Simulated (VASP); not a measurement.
A run of VASP 6.6.1 is set up as follows.

The input INCAR:

```
PREC     = Accurate       # precision mode
ENCUT    = 400            # plane-wave cutoff, eV
EDIFF    = 1E-6           # SCF threshold, eV
ISMEAR   = 0              # smearing method
SIGMA    = 0.01           # smearing width, eV
LREAL    = F              # projectors in reciprocal space
LASPH    = T              # aspherical terms in the spheres
NELM     = 120            # most SCF steps
ALGO     = Normal         # electronic algorithm
ISIF     = 2              # what is computed and relaxed
LWAVE    = F              # write WAVECAR
LCHARG   = F              # write CHGCAR
LDIPOL   = T            
IDIPOL   = 3            
DIPOL    = 0.5 0.5 0.500
GGA      = PE             # functional
IVDW     = 12             # dispersion correction
NBANDS   = 19             # bands
GGA_COMPAT= F            
NELMDL   = -8
```

The input KPOINTS:

```
regular mesh
0
Gamma
  12 12 1
```

Contents of POSCAR:

```
TiTe2
1.0
    3.6870000000      0.0000000000      0.0000000000
   -1.8435000000      3.1930356638      0.0000000000
    0.0000000000      0.0000000000     32.0000000000
Ti Te
1 2
Direct
    0.0000000000      0.0000000000      0.5000000000
    0.3333333333      0.6666666667      0.5579375000
    0.3333333333      0.6666666667      0.4420625000
```

Potentials or basis: VASP PAW PBE potentials, release 64 (Ti_sv, Te).

Command:

```console
$ cat potpaw_PBE.64/Ti_sv/POTCAR potpaw_PBE.64/Te/POTCAR > POTCAR
$ mpirun -np 1 vasp_std > vasp.out
```

(1) What does it give for the band gap on the k mesh?

(2) Estimate the largest force.

(3) What does it give for the dispersion energy per atom?

## Answers

(1) zero (bands 12 and 13 overlap by 0.03 eV).

(2) 0.570 eV/Å.

(3) -0.349 eV.

Caveat: spin-orbit coupling is left out, which moves the levels of the heavy elements.

Timing: the PBE+D3(BJ) single point behind this (3 atoms in its input) took 1.9 min of wall time on one MPI rank of Intel Xeon (Emerald Rapids). The host was shared, so the time is rough.
